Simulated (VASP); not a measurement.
Set up this calculation in VASP 6.6.1, as the native input.

```yaml
Task: single point
Functional: PBE
Potentials_or_basis: VASP PAW PBE potentials, release 64 (Re_sv_GW)
Cutoff: 410 eV
k_mesh: 24 × 24 × 1
Occupations: gaussian, width 0.1 eV
Spin: no spin polarisation
Dipole_correction: yes
Further_INCAR_settings: ALGO = Normal; EDIFF = 1e-06; NBANDS = 22; NELMDL = -8
```

The structure of Re lies in POSCAR:

```
Re
1.0
    2.7452095803      0.0000000000      0.0000000000
   -1.3726047902      2.3774212353      0.0000000000
    0.0000000000      0.0000000000     28.3303898800
Re
2
Direct
    0.0000000000      0.0000000000      0.3222272954
    0.0000000000      0.0000000000      0.2425372584
```

The cell was built from a structure type or drawn by symmetry, and may not be a known phase.

The input as run:

INCAR

```
ALGO = Normal ; DIPOL = 0.5 0.5 0.282
EDIFF = 1E-6 ; ENCUT = 410
GGA = PE ; GGA_COMPAT = False
IDIPOL = 3 ; ISIF = 2
ISMEAR = 0 ; LASPH = True
LCHARG = False ; LDIPOL = True
LREAL = False ; LWAVE = False
NBANDS = 22 ; NELM = 120
NELMDL = -8 ; PREC = Accurate
SIGMA = 0.1
```

KPOINTS

```
k-points
0
Gamma
  24 24 1
```

Potentials or basis: VASP PAW PBE potentials, release 64 (Re_sv_GW).

Command:

```console
$ cat potpaw_PBE.64/Re_sv_GW/POTCAR > POTCAR
$ mpirun -np 1 vasp_std > vasp.out
```

It gave:

```yaml
Largest_force: 0.038 eV/Å
Band_gap_on_the_k_mesh: zero (bands 15 and 16 overlap by 1.88 eV)
```

Caveat: spin-orbit coupling is left out, which moves the levels of the heavy elements.

Wall time 3.9 min on 1 thread of Intel(R) Xeon(R) Platinum 8488C (Sapphire Rapids), on a shared host, peak memory 0.33 GiB.
